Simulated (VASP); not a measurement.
# C (P1) in VASP: single point with r2SCAN

Aim: the single point of C with r2SCAN.

All numbers are computed with VASP 6.6.1; they aren't measurements. Logs are shortened: lines on timing, memory, paths and dates and some standing lists are left out, and cuts for length are marked.

## (1) The cell of the first run

The typed cell holds 24 atoms: a = 5.052 Å, b = 5.052 Å, c = 7.578 Å, α = 60.00°, β = 60.00°, γ = 60.00°.

## (2) Single point, r2SCAN

Contents of POSCAR:

```
C
1.0
    0.0000000000      3.5721360000      3.5721360000
    3.5721360000      0.0000000000      3.5721360000
    5.3582040000      5.3582040000      0.0000000000
C
24
Direct
    0.0015511727      0.0015324165      0.0088458745
    0.1309495215      0.1063328776      0.0956784214
   -0.0070368261     -0.0128565934      0.3481637691
    0.1162105810      0.1265200989      0.4246728941
    0.0115423937      0.0070366862      0.6762973190
    0.1235588455      0.1361291955      0.7540220566
   -0.0021114818      0.5030109436      0.0113225439
    0.1377814283      0.6219259289      0.0835712862
    0.0177833375      0.4905256967      0.3442068462
    0.1409152675      0.6229806200      0.4182398617
   -0.0159438218      0.5057364837      0.6762563538
    0.1077002667      0.6307436223      0.7671897151
    0.4901871037      0.0180779791     -0.0038679005
    0.6349945803      0.1103630993      0.0898321527
    0.4796869436      0.0026516348      0.3405127912
    0.6275269195      0.1189930898      0.4199527491
    0.5021587924     -0.0007940627      0.6669170304
    0.6471928840      0.1110355261      0.7551509797
    0.5012516321      0.4811474143      0.0117145596
    0.6359862838      0.6208289662      0.0822343644
    0.5062375845      0.5152442404      0.3358350111
    0.6334112139      0.6201631181      0.4278679946
    0.4894830432      0.4982066752      0.6712353617
    0.6237122551      0.6134469684      0.7407136794
```

Contents of INCAR.step1:

```
SYSTEM = C
  PREC = Accurate
  ENCUT = 520
  ISMEAR = -1
  SIGMA = 0.146
  LREAL = Auto
  LASPH = .True.
  NELM = 80
  NBANDS = 66
  GGA = PE
  ALGO = Normal
  EDIFF = 1E-4
  LWAVE = .True.
  LCHARG = .False.
```

Contents of INCAR.step2:

```
SYSTEM = C
  PREC = Accurate
  ENCUT = 520
  EDIFF = 1E-6
  ISMEAR = -1
  SIGMA = 0.146
  LREAL = Auto
  LASPH = .True.
  NELM = 80
  ALGO = Normal
  ISIF = 2
  LWAVE = .False.
  LCHARG = .False.
  METAGGA = R2SCAN
  LMIXTAU = .True.
  NBANDS = 66
  ISTART = 1
```

Contents of KPOINTS:

```
Automatic mesh
0
Gamma
  4 4 2
  0 0 0
```

Potentials or basis: VASP PAW PBE potentials, release 64 (C).

On the command line:

```bash
$ cat potpaw_PBE.64/C/POTCAR > POTCAR
$ cp INCAR.step1 INCAR
$ mpirun -np 1 vasp_std > vasp.out
$ cp INCAR.step2 INCAR
$ mpirun -np 1 vasp_std > vasp.out
```

OUTCAR:

```text
SYSTEM = C
   PREC = Accurate
   ENCUT = 520
   EDIFF = 1E-6
   ISMEAR = -1
   LREAL = Auto
   LASPH = .True.
   NELM = 80
   ISIF = 2
   METAGGA = R2SCAN
   ISTART = 1

 ion  position               nearest neighbor table
   1  0.002  0.002  0.009-   2 1.51  14 1.51   8 1.57   6 1.58
   2  0.131  0.106  0.096-  13 1.49   1 1.51   3 1.56   7 1.64
   3  0.993  0.987  0.348-  10 1.51  16 1.51   4 1.56   2 1.56
   4  0.116  0.127  0.425-  15 1.50   9 1.51   3 1.56   5 1.56
   5  0.012  0.007  0.676-   6 1.48  18 1.51  12 1.56   4 1.56
   6  0.124  0.136  0.754-   5 1.48  11 1.53  17 1.56   1 1.58
[... 16 lines left out ...]
  23  0.489  0.498  0.671-  24 1.46  22 1.51  12 1.58  18 1.60
  24  0.624  0.613  0.741-  23 1.46  11 1.49  17 1.60  19 1.68

  LATTYP: Found a face centered orthorhombic cell.
 ALAT       =     5.0517631778
 B/A-ratio  =     1.7320508076
 C/A-ratio  =     2.4494897428

  Lattice vectors:

 A1 = (   5.3582040000,   5.3582040000,   0.0000000000)
 A2 = (   1.7860680000,   5.3582040000,  -3.5721360000)
 A3 = (   0.0000000000,   3.5721360000,   3.5721360000)

Analysis of symmetry for initial positions (statically):
=====================================================================
 Subroutine PRICEL returns:
 Original cell was already a primitive cell.

 Routine SETGRP: Setting up the symmetry group for a
 face centered orthorhombic supercell.

 Subroutine GETGRP returns: Found  1 space group operations
 (whereof  1 operations were pure point group operations)
 out of a pool of  8 trial point group operations.

The static configuration has the point symmetry C_1 .

Analysis of symmetry for dynamics (positions and initial velocities):
=====================================================================
 Subroutine PRICEL returns:
 Original cell was already a primitive cell.

 Routine SETGRP: Setting up the symmetry group for a
 face centered orthorhombic supercell.

 Subroutine GETGRP returns: Found  1 space group operations
 (whereof  1 operations were pure point group operations)
 out of a pool of  8 trial point group operations.

The dynamic configuration has the point symmetry C_1 .

 Subroutine INISYM returns: Found  1 space group operations
 (whereof  1 operations are pure point group operations),
 and found     1 'primitive' translations

----------------------------------------------------------------------------------------

                                     Primitive cell

  volume of cell :     136.7430

  direct lattice vectors                    reciprocal lattice vectors
     0.000000000  3.572136000  3.572136000    -0.139972274  0.139972274  0.139972274
     3.572136000  0.000000000  3.572136000     0.139972274 -0.139972274  0.139972274
     5.358204000  5.358204000  0.000000000     0.093314850  0.093314850 -0.093314850

  length of vectors
     5.051763178  5.051763178  7.577644767     0.242439091  0.242439091  0.161626060

  position of ions in fractional coordinates (direct lattice)
     0.001551173  0.001532416  0.008845874
     0.130949521  0.106332878  0.095678421
     0.992963174  0.987143407  0.348163769
     0.116210581  0.126520099  0.424672894
     0.011542394  0.007036686  0.676297319
     0.123558845  0.136129195  0.754022057
[... 16 lines left out ...]
     0.489483043  0.498206675  0.671235362
     0.623712255  0.613446968  0.740713679

  ion indices of the primitive-cell ions
   primitive index   ion index
                 1           1
                 2           2
                 3           3
                 4           4
                 5           5
                 6           6
[... 16 lines left out ...]
                23          23
                24          24

----------------------------------------------------------------------------------------
[... 23 lines left out ...]
|           W    W   A  A   R    R  NN   N  II  NN   N  G    G  !!!           |
|           W    W  A    A  R    R  N N  N  II  N N  N  G       !!!           |
|           W WW W  AAAAAA  RRRRR   N  N N  II  N  N N  G  GGG   !            |
|           WW  WW  A    A  R   R   N   NN  II  N   NN  G    G                |
|           W    W  A    A  R    R  N    N  II  N    N   GGGG   !!!           |
|                                                                             |
|     Your reciprocal lattice and k-lattice belong to different lattice       |
|     classes:                                                                |
|                                                                             |
|        The reciprocal lattice is body-centered orthorhombic,                |
|        whereas your k-lattice is base-centered monoclinic.                  |
|                                                                             |
|     Results are often still useful ...                                      |
|                                                                             |
 -----------------------------------------------------------------------------

 WARNING: IBZKPT: internal override: KBLOWUP is changed to .FALSE.
      ... skipping the blow-up phase ...

 Subroutine IBZKPT returns following result:
 ===========================================

 Found     20 irreducible k-points:

 Following reciprocal coordinates:
            Coordinates               Weight
  0.000000  0.000000  0.000000      1.000000
  0.250000  0.000000  0.000000      2.000000
  0.500000  0.000000  0.000000      1.000000
  0.000000  0.250000  0.000000      2.000000
  0.250000  0.250000  0.000000      2.000000
  0.500000  0.250000  0.000000      2.000000
[... 12 lines left out ...]
  0.250000  0.500000  0.500000      2.000000
  0.500000  0.500000  0.500000      1.000000
   k-points           NKPTS =     20   k-points in BZ     NKDIM =     20   number of bands    NBANDS=     66
   number of dos      NEDOS =    301   number of ions     NIONS =     24
   total plane-waves  NPLWV =  89600
   dimension x,y,z NGX =    40 NGY =   40 NGZ =   56
   dimension x,y,z NGXF=    80 NGYF=   80 NGZF=  112
   ions per type =              24
   NGX,Y,Z   is equivalent  to a cutoff of  13.16, 13.16, 12.29 a.u.
   NGXF,Y,Z  is equivalent  to a cutoff of  26.33, 26.33, 24.57 a.u.
 SYSTEM =  C
   PREC   = accura    normal or accurate (medium, high low for compatibility)
   ISTART =      1    job   : 0-new  1-cont  2-samecut
   ICHARG =      0    charge: 1-file 2-atom 10-const
   ISPIN  =      1    spin polarized calculation?
   LNONCOLLINEAR =      F non collinear calculations
   LSORBIT =      F    spin-orbit coupling
   LASPH  =      T    aspherical Exc in radial PAW
   ENCUT  =  520.0 eV  38.22 Ry    6.18 a.u.   9.39  9.39 14.09*2*pi/ulx,y,z
   NELM   =     80;   NELMIN=  2; NELMDL=  0     # of ELM steps
   EDIFF  = 0.1E-05   stopping-criterion for ELM
   LREAL  =      T    real-space projection
   EDIFFG = 0.1E-04   stopping-criterion for IOM
   NSW    =      0    number of steps for IOM
   IBRION =     -1    ionic relax: 0-MD 1-quasi-New 2-CG
   NFREE  =      0    steps in history (QN), initial steepest desc. (CG)
   ISIF   =      2    stress and relaxation
   ISYM   =      2    0-nonsym 1-usesym 2-fastsym
   POTIM  = 0.5000    time-step for ionic-motion
   TEBEG  =    0.0;   TEEND  =   0.0 temperature during run
   PSTRESS=    0.0 pullay stress
   NELECT =      96.0000    total number of electrons
   NUPDOWN=      -1.0000    fix difference up-down
   EMIN   =  10.00;   EMAX   =-10.00  energy-range for DOS
   EFERMI =   0.00;   METHOD = LEGACY
   ISMEAR =    -1;   SIGMA  =   0.15  broadening in eV -4-tet -1-fermi 0-gaus
   EFERMI_NEDOS =   21; number of points for ismear=-14 and -15
   IALGO  =     38    algorithm
   IMIX   =      4    mixing-type and parameters
     AMIX     =   0.40;   BMIX     =  1.00
     AMIX_MAG =   1.60;   BMIX_MAG =  1.00
  volume/ion in A,a.u.               =       5.70        38.45
  Fermi-wavevector in a.u.,A,eV,Ry     =   1.455002  2.749555 28.803942  2.117030
  Thomas-Fermi vector in A             =   2.572087
   LORBIT       =      0    0 simple, 1 ext, 2 COOP (PROOUT), +10 PAW based schemes
   METAGGA = R2SCAN    functional components
   LHFCALC =     F    Hartree Fock is set to
   AEXX    =    0.0000 exact exchange contribution
   IVDW    =     0    specifies the selected vdW correction
   LEPSILON=     F    determine dielectric tensor
   LRPA    =     F    only Hartree local field effects (RPA)
 non-spin polarized calculation
  energy-cutoff  :      520.00
  volume of cell :      136.74
 maximum number of plane-waves:      3711
 NGX is ok and might be reduce to    40

 number of electron      96.0000001 magnetization

 Free energy of the ion-electron system (eV)
  ---------------------------------------------------
  ext. energy  EPLUGINS =         0.00000000
  ---------------------------------------------------
  free energy    TOTEN  =      -233.35349334 eV

  energy without entropy =     -233.35348943  energy(sigma->0) =     -233.35349138

 E-fermi :  11.9504     XC(G=0): -14.2368

 val. band max:       10.3341057043   @ k =   0.0000   0.0000   0.0000
 cond. band min:      13.7660373101   @ k =   0.2500   0.2500   0.0000
 fundamental gap:      3.4319316058
 Fermi energy:        11.9503554765

 k-point     1 :       0.0000    0.0000    0.0000
  band No.  band energies     occupation
      1     -13.0244      2.00000
      2      -9.9492      2.00000
      3      -9.8683      2.00000
      4      -7.2598      2.00000
      5      -7.1895      2.00000
      6      -7.0474      2.00000
[... 1249 lines left out ...]
     59      18.2150      0.00000
     60      18.5815      0.00000
 [bands above 60 left out]

------------------------ aborting loop because EDIFF is reached ----------------------------------------

  FORCE on cell =-STRESS in cart. coord.  units (eV):
  Direction    XX          YY          ZZ          XY          YZ          ZX
  --------------------------------------------------------------------------------------
  -------------------------------------------------------------------------------------
  Total       -0.3886388     -0.6917734     -0.3890383      0.1447069      0.0114054     -0.1535985
  in kB       -4.5535645     -8.1053030     -4.5582460      1.6954877      0.1336333     -1.7996677
  external PRESSURE =      -5.7390378 kB  Pullay stress =       0.0000000 kB

 VOLUME and BASIS-vectors are now :
 -----------------------------------------------------------------------------
  energy-cutoff  :      520.00
  volume of cell :      136.74
      direct lattice vectors                 reciprocal lattice vectors
     0.000000000  3.572136000  3.572136000    -0.139972274  0.139972274  0.139972274
     3.572136000  0.000000000  3.572136000     0.139972274 -0.139972274  0.139972274
     5.358204000  5.358204000  0.000000000     0.093314850  0.093314850 -0.093314850

 POSITION                                       TOTAL-FORCE (eV/Angst)
 -----------------------------------------------------------------------------------
      0.05287      0.05294      0.01101        -1.841438      0.249468     -0.422406
      0.89250      0.98043      0.84760         2.164451     -2.250622      1.634758
      5.39174      5.41253      7.07321        -0.538224     -0.768227      2.237215
      2.72743      2.69060      0.86707        -0.358994      1.471680      0.061113
      3.64887      3.66497      0.06637        -1.343847     -1.695939     -2.666453
      4.52648      4.48157      0.92764         0.213811      1.857976      0.275840
[... 16 lines left out ...]
      5.37628      5.34512      3.52816        -1.087613      1.038322     -0.136383
      6.16021      6.19688      4.41930         4.830335      2.349001      0.704517
 -----------------------------------------------------------------------------------
    total drift:                               -0.019430     -0.026617     -0.025673

  FREE ENERGIE OF THE ION-ELECTRON SYSTEM (eV)
  ---------------------------------------------------
  free  energy   TOTEN  =      -233.3534933385 eV

  energy  without entropy=     -233.3534894295  energy(sigma->0) =     -233.35349138
```

It took 11 min on 1 thread of Intel Xeon Platinum 8488C (Sapphire Rapids), shared host; peak memory 0.34 GiB.

What came out:

```
Free energy            : -233.3535 eV
Pressure               : -0.6 GPa
Largest force          : 5.417 eV/Å
Band gap on the k mesh : 3.43 eV
```

Forces in eV/Å, atoms in the order of the input:
```
C   -1.841  0.249 -0.422
C    2.164 -2.251  1.635
C   -0.538 -0.768  2.237
C   -0.359  1.472  0.061
C   -1.344 -1.696 -2.666
C    0.214  1.858  0.276
C   -1.484  0.056 -0.620
C    1.725  0.835 -1.585
C    0.238 -3.202 -0.340
C    1.609  0.653 -1.663
C   -1.461  0.937  1.784
C   -2.643 -0.025  1.235
C   -2.412  4.681 -1.040
C    1.822 -1.967 -0.866
C   -1.548  3.277  2.217
C    1.539 -1.257 -0.055
C    0.093  1.071 -0.087
C    1.753 -4.237 -1.123
C   -0.654 -0.954  2.880
C    2.376 -0.469 -0.884
C   -2.624  0.939 -1.422
C   -0.366 -2.591 -0.118
C   -1.088  1.038 -0.136
C    4.830  2.349  0.705
```

Levels at points of the mesh, in eV from the valence-band top:
| k point | band 46 | band 47 | band 48 | band 49 | band 50 | band 51 |
| --- | --- | --- | --- | --- | --- | --- |
| (0.00, 0.00, 0.00) | -1.30 | -0.52 | 0.00 | 3.95 | 4.03 | 4.41 |
| (0.50, 0.00, 0.00) | -2.38 | -2.30 | -1.77 | 4.04 | 4.24 | 5.44 |
| (0.00, 0.50, 0.00) | -2.90 | -2.44 | -1.96 | 3.97 | 4.17 | 5.35 |
| (0.50, 0.50, 0.00) | -3.46 | -2.65 | -2.00 | 3.65 | 3.84 | 5.70 |
| (0.00, 0.00, 0.50) | -2.13 | -1.46 | -1.21 | 3.92 | 4.04 | 4.13 |
| (0.50, 0.00, 0.50) | -2.98 | -2.75 | -2.50 | 4.31 | 4.51 | 5.37 |
| (0.00, 0.50, 0.50) | -3.37 | -3.23 | -3.07 | 4.32 | 4.58 | 5.24 |
| (0.50, 0.50, 0.50) | -3.11 | -2.13 | -1.84 | 4.79 | 5.02 | 5.47 |

Caveat: the k points lie up to 0.51 Å⁻¹ apart; the atoms stand as in a frame of molecular dynamics; the PAW data sets were made with another functional, which shifts forces and pressure a little. A k mesh can miss the band edges.
